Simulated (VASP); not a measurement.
# Mo in VASP: relaxation of the atoms with PBE

Aim: the relaxation of the atoms of Mo with PBE.

All numbers are computed with VASP 6.6.1; they aren't measurements. Logs are shortened: lines on timing, memory, paths and dates and some standing lists are left out, and cuts for length are marked.

## 1. The cell of the first run

The cell holds a slab with vacuum, 3 atoms: a = 4.470 Å, b = 4.470 Å, c = 17.825 Å, α = 90.00°, β = 90.00°, γ = 120.00°.

## 2. Relaxation of the atoms, PBE

INCAR

```
ALGO = Normal
DIPOL = 0.5 0.5 0.500
EDIFF = 1E-6
EDIFFG = -0.01
ENCUT = 520
GGA = PE
IBRION = 2
IDIPOL = 3
ISIF = 2
ISMEAR = -1
LASPH = T
LCHARG = F
LDIPOL = T
LREAL = F
LWAVE = F
NELM = 100
NSW = 32
PREC = Accurate
SIGMA = 0.1
```

KPOINTS

```
k-points
0
Gamma
  10 10 1
```

POSCAR

```
Mo
1.0
    4.4701026544      0.0000000000      0.0000000000
   -2.2350513272      3.8712224563      0.0000000000
    0.0000000000      0.0000000000     17.8249000000
Mo
3
Direct
    0.1666666667      0.3333333333      0.4756513290
    0.5000000000      1.0000000000      0.5000000022
    0.8333333333      0.6666666667      0.5243486685
```

Potentials or basis: VASP PAW PBE potentials, release 64 (Mo_sv).

On the command line:

```bash
cat potpaw_PBE.64/Mo_sv/POTCAR > POTCAR
mpirun -np 1 vasp_std > vasp.out
```

OUTCAR:

```text
EDIFF = 1E-6
   EDIFFG = -0.01
   ENCUT = 520
   GGA = PE
   IBRION = 2
   ISIF = 2
   ISMEAR = -1
   LASPH = T
   LREAL = F
   NELM = 100
   NSW = 32
   PREC = Accurate

 ion  position               nearest neighbor table
   1  0.167  0.333  0.476-   2 2.62   2 2.62   2 2.62   3 2.72   3 2.72   3 2.72
   2  0.500  0.000  0.500-   3 2.62   3 2.62   3 2.62   1 2.62   1 2.62   1 2.62
   3  0.833  0.667  0.524-   2 2.62   2 2.62   2 2.62   1 2.72   1 2.72   1 2.72

  LATTYP: Found a hexagonal cell.
 ALAT       =     4.4701026544
 C/A-ratio  =     3.9875818025

  Lattice vectors:

 A1 = (   4.4701026544,   0.0000000000,   0.0000000000)
 A2 = (  -2.2350513272,   3.8712224563,   0.0000000000)
 A3 = (   0.0000000000,   0.0000000000,  17.8249000000)

Analysis of symmetry for initial positions (statically):
=====================================================================
 Subroutine PRICEL returns:
 Original cell was already a primitive cell.

 Routine SETGRP: Setting up the symmetry group for a
 hexagonal supercell.

 Subroutine GETGRP returns: Found 12 space group operations
 (whereof  4 operations were pure point group operations)
 out of a pool of 24 trial point group operations.

The static configuration has the point symmetry C_2h.
 The point group associated with its full space group is D_3d.

Analysis of symmetry for dynamics (positions and initial velocities):
=====================================================================
 Subroutine PRICEL returns:
 Original cell was already a primitive cell.

 Routine SETGRP: Setting up the symmetry group for a
 hexagonal supercell.

 Subroutine GETGRP returns: Found 12 space group operations
 (whereof  4 operations were pure point group operations)
 out of a pool of 24 trial point group operations.

The dynamic configuration has the point symmetry C_2h.
 The point group associated with its full space group is D_3d.

 Subroutine INISYM returns: Found 12 space group operations
 (whereof  4 operations are pure point group operations),
 and found     1 'primitive' translations

----------------------------------------------------------------------------------------

                                     Primitive cell

  volume of cell :     308.4556

  direct lattice vectors                    reciprocal lattice vectors
     4.470102654  0.000000000  0.000000000     0.223708509  0.129158168  0.000000000
    -2.235051327  3.871222456  0.000000000     0.000000000  0.258316336  0.000000000
     0.000000000  0.000000000 17.824900000     0.000000000  0.000000000  0.056101297

  length of vectors
     4.470102654  4.470102654 17.824900000     0.258316336  0.258316336  0.056101297

  position of ions in fractional coordinates (direct lattice)
     0.166666667  0.333333333  0.475651329
     0.500000000  0.000000000  0.500000002
     0.833333333  0.666666667  0.524348668

  ion indices of the primitive-cell ions
   primitive index   ion index
                 1           1
                 2           2
                 3           3

----------------------------------------------------------------------------------------

 KPOINTS: k-points

Automatic generation of k-mesh.
 Grid dimensions read from file:
 generate k-points for:   10   10    1

 Generating k-lattice:

  Cartesian coordinates                     Fractional coordinates (reciprocal lattice)
     0.022370851  0.012915817  0.000000000     0.100000000 -0.000000000  0.000000000
     0.000000000  0.025831634  0.000000000     0.000000000  0.100000000  0.000000000
     0.000000000  0.000000000  0.056101297     0.000000000  0.000000000  1.000000000

  Length of vectors
     0.025831634  0.025831634  0.056101297

  Shift w.r.t. Gamma in fractional coordinates (k-lattice)
     0.000000000  0.000000000  0.000000000

 Subroutine IBZKPT returns following result:
 ===========================================

 Found     14 irreducible k-points:

 Following reciprocal coordinates:
            Coordinates               Weight
  0.000000  0.000000  0.000000      1.000000
  0.100000  0.000000  0.000000      6.000000
  0.200000  0.000000  0.000000      6.000000
  0.300000  0.000000  0.000000      6.000000
  0.400000  0.000000  0.000000      6.000000
  0.500000  0.000000  0.000000      3.000000
  0.100000  0.100000  0.000000      6.000000
  0.200000  0.100000  0.000000     12.000000
  0.300000  0.100000  0.000000     12.000000
  0.400000  0.100000  0.000000     12.000000
  0.200000  0.200000  0.000000      6.000000
  0.300000  0.200000  0.000000     12.000000
  0.400000  0.200000  0.000000      6.000000
  0.300000  0.300000  0.000000      6.000000
   k-points           NKPTS =     14   k-points in BZ     NKDIM =     14   number of bands    NBANDS=     25
   number of dos      NEDOS =    301   number of ions     NIONS =      3
   total plane-waves  NPLWV = 181440
   dimension x,y,z NGX =    36 NGY =   36 NGZ =  140
   dimension x,y,z NGXF=    72 NGYF=   72 NGZF=  280
   ions per type =               3
   NGX,Y,Z   is equivalent  to a cutoff of  13.39, 13.39, 13.06 a.u.
   NGXF,Y,Z  is equivalent  to a cutoff of  26.78, 26.78, 26.11 a.u.
 SYSTEM =  unknown system
   PREC   = accura    normal or accurate (medium, high low for compatibility)
   ISTART =      0    job   : 0-new  1-cont  2-samecut
   ICHARG =      2    charge: 1-file 2-atom 10-const
   ISPIN  =      1    spin polarized calculation?
   LNONCOLLINEAR =      F non collinear calculations
   LSORBIT =      F    spin-orbit coupling
   LASPH  =      T    aspherical Exc in radial PAW
   ENCUT  =  520.0 eV  38.22 Ry    6.18 a.u.   8.31  8.31 33.14*2*pi/ulx,y,z
   NELM   =    100;   NELMIN=  2; NELMDL= -5     # of ELM steps
   EDIFF  = 0.1E-05   stopping-criterion for ELM
   LREAL  =      F    real-space projection
   EDIFFG = -.1E-01   stopping-criterion for IOM
   NSW    =     32    number of steps for IOM
   IBRION =      2    ionic relax: 0-MD 1-quasi-New 2-CG
   NFREE  =      1    steps in history (QN), initial steepest desc. (CG)
   ISIF   =      2    stress and relaxation
   ISYM   =      2    0-nonsym 1-usesym 2-fastsym
   POTIM  = 0.5000    time-step for ionic-motion
   TEBEG  =    0.0;   TEEND  =   0.0 temperature during run
   PSTRESS=    0.0 pullay stress
   NELECT =      42.0000    total number of electrons
   NUPDOWN=      -1.0000    fix difference up-down
   EMIN   =  10.00;   EMAX   =-10.00  energy-range for DOS
   EFERMI =   0.00;   METHOD = LEGACY
   ISMEAR =    -1;   SIGMA  =   0.10  broadening in eV -4-tet -1-fermi 0-gaus
   EFERMI_NEDOS =   21; number of points for ismear=-14 and -15
   IALGO  =     38    algorithm
   IMIX   =      4    mixing-type and parameters
     AMIX     =   0.40;   BMIX     =  1.00
     AMIX_MAG =   1.60;   BMIX_MAG =  1.00
  volume/ion in A,a.u.               =     102.82       693.85
  Fermi-wavevector in a.u.,A,eV,Ry     =   0.842223  1.591570  9.651147  0.709339
  Thomas-Fermi vector in A             =   1.956894
   LORBIT       =      0    0 simple, 1 ext, 2 COOP (PROOUT), +10 PAW based schemes
   GGA     = PE    functional components
   LHFCALC =     F    Hartree Fock is set to
   AEXX    =    0.0000 exact exchange contribution
   IVDW    =     0    specifies the selected vdW correction
   LEPSILON=     F    determine dielectric tensor
   LRPA    =     F    only Hartree local field effects (RPA)
 conjugate gradient relaxation of ions
 non-spin polarized calculation
  energy-cutoff  :      520.00
  volume of cell :      308.46
 maximum number of plane-waves:      8341
 NGX is ok and might be reduce to    36
   NGX = 17   NGY = 17   NGZ = 67

--------------------------------------- Ionic step        1  -------------------------------------------

 number of electron      42.0000005 magnetization

 Free energy of the ion-electron system (eV)
  ---------------------------------------------------
  ext. energy  EPLUGINS =         0.00000000
  ---------------------------------------------------
  free energy    TOTEN  =       -26.21315233 eV

  energy without entropy =      -26.08360377  energy(sigma->0) =      -26.14837805

------------------------ aborting loop because EDIFF is reached ----------------------------------------

  FORCE on cell =-STRESS in cart. coord.  units (eV):
  Direction    XX          YY          ZZ          XY          YZ          ZX
  --------------------------------------------------------------------------------------
  -------------------------------------------------------------------------------------
  Total       -4.5989776     -4.5989776     -0.0077443      0.0000000     -0.0000000      0.0000000
  in kB      -23.8879649    -23.8879649     -0.0402254      0.0000000     -0.0000000      0.0000000
  external PRESSURE =     -15.9387184 kB  Pullay stress =       0.0000000 kB

 VOLUME and BASIS-vectors are now :
 -----------------------------------------------------------------------------
  energy-cutoff  :      520.00
  volume of cell :      308.46
      direct lattice vectors                 reciprocal lattice vectors
     4.470102654  0.000000000  0.000000000     0.223708509  0.129158168  0.000000000
    -2.235051327  3.871222456  0.000000000     0.000000000  0.258316336  0.000000000
     0.000000000  0.000000000 17.824900000     0.000000000  0.000000000  0.056101297
[... 38 lines left out ...]
 POSITION                                       TOTAL-FORCE (eV/Angst)
 -----------------------------------------------------------------------------------
      0.00000      1.29041      8.47778        -0.000000      0.000000     -0.010068
      2.23505      0.00000      8.91245         0.000000      0.000000      0.000000
      2.23505      2.58081      9.34712         0.000000     -0.000000      0.010068
 -----------------------------------------------------------------------------------
    total drift:                                0.000001     -0.000000      0.000015

  FREE ENERGIE OF THE ION-ELECTRON SYSTEM (eV)
  ---------------------------------------------------
  free  energy   TOTEN  =       -26.2131682051 eV

  energy  without entropy=      -26.0833752119  energy(sigma->0) =      -26.14827171

--------------------------------------- Ionic step        3  -------------------------------------------

 number of electron      42.0000005 magnetization

 dipolmoment           0.000000      0.000000      0.000000 electrons x Angstroem

 Free energy of the ion-electron system (eV)
  ---------------------------------------------------
  ext. energy  EPLUGINS =         0.00000000
  ---------------------------------------------------
  free energy    TOTEN  =       -26.21319290 eV

  energy without entropy =      -26.08272682  energy(sigma->0) =      -26.14795986

 E-fermi :  -1.7505     XC(G=0):  -3.1492

 val. band max:       -1.7590241268   @ k =   0.2000   0.1000   0.0000
 cond. band min:      -1.7365449624   @ k =   0.3000   0.0000   0.0000
 fundamental gap:      0.0224791644
 Fermi energy:        -1.7505087908

 k-point     1 :       0.0000    0.0000    0.0000
  band No.  band energies     occupation
      1     -62.8240      2.00000
      2     -62.5627      2.00000
      3     -62.3435      2.00000
      4     -37.1109      2.00000
      5     -37.1109      2.00000
      6     -36.9827      2.00000
[... 17 lines left out ...]
     24      -1.0554      0.00191
     25      -0.5628      0.00001
[... 343 lines left out ...]
      5     -37.2627      2.00000
      6     -37.0406      2.00000
[... 17 lines left out ...]
     24      -0.9097      0.00045
     25       0.1242      0.00000

------------------------ aborting loop because EDIFF is reached ----------------------------------------

 vacuum level on the upper side and lower side of the slab       (xc-potential included)        -0.007        -0.007

  FORCE on cell =-STRESS in cart. coord.  units (eV):
  Direction    XX          YY          ZZ          XY          YZ          ZX
  --------------------------------------------------------------------------------------
  -------------------------------------------------------------------------------------
  Total       -4.6464935     -4.6464935     -0.0090253      0.0000000      0.0000000      0.0000000
  in kB      -24.1347714    -24.1347714     -0.0468790      0.0000000      0.0000000      0.0000000
  external PRESSURE =     -16.1054739 kB  Pullay stress =       0.0000000 kB

 VOLUME and BASIS-vectors are now :
 -----------------------------------------------------------------------------
  energy-cutoff  :      520.00
  volume of cell :      308.46
      direct lattice vectors                 reciprocal lattice vectors
     4.470102654  0.000000000  0.000000000     0.223708509  0.129158168  0.000000000
    -2.235051327  3.871222456  0.000000000     0.000000000  0.258316336  0.000000000
     0.000000000  0.000000000 17.824900000     0.000000000  0.000000000  0.056101297

 POSITION                                       TOTAL-FORCE (eV/Angst)
 -----------------------------------------------------------------------------------
      0.00000      1.29041      8.47589         0.000000     -0.000000     -0.002793
      2.23505      0.00000      8.91245         0.000000      0.000000      0.000000
      2.23505      2.58081      9.34901        -0.000000     -0.000000      0.002793
 -----------------------------------------------------------------------------------
    total drift:                                0.000001     -0.000000      0.000015

  FREE ENERGIE OF THE ION-ELECTRON SYSTEM (eV)
  ---------------------------------------------------
  free  energy   TOTEN  =       -26.2131928952 eV

  energy  without entropy=      -26.0827268164  energy(sigma->0) =      -26.14795986

 reached required accuracy - stopping structural energy minimisation

 vacuum level on the upper side and lower side of the slab         2.633         2.633
```

Wall time 5.4 min (1 thread of Oxide Virtual Turin-like, shared host); peak memory 0.44 GiB.

Results:

```yaml
Free_energy: -26.2132 eV
Energy_gained_by_relaxing: 0.0 meV/atom
Ionic_steps: 3
Band_gap_on_the_k_mesh: zero (bands 21 and 22 overlap by 0.44 eV)
```

Forces in eV/Å, atoms in the order of the input:
```
Mo   0.000  0.000 -0.003
Mo   0.000  0.000  0.000
Mo   0.000  0.000  0.003
```

Final structure:
```cif
data_structure
_symmetry_space_group_name_H-M 'P 1'
_symmetry_Int_Tables_number 1
_cell_length_a 4.4701
_cell_length_b 4.4701
_cell_length_c 17.8249
_cell_angle_alpha 90.000
_cell_angle_beta 90.000
_cell_angle_gamma 120.000
_cell_volume 308.46
loop_
_atom_site_label
_atom_site_type_symbol
_atom_site_fract_x
_atom_site_fract_y
_atom_site_fract_z
_atom_site_occupancy
Mo1 Mo 0.16667 0.33333 0.47551 1
Mo2 Mo 0.50000 0.00000 0.50000 1
Mo3 Mo 0.83333 0.66667 0.52449 1
```

The gap in the log of VASP goes by the Fermi energy; the results here count the filled bands.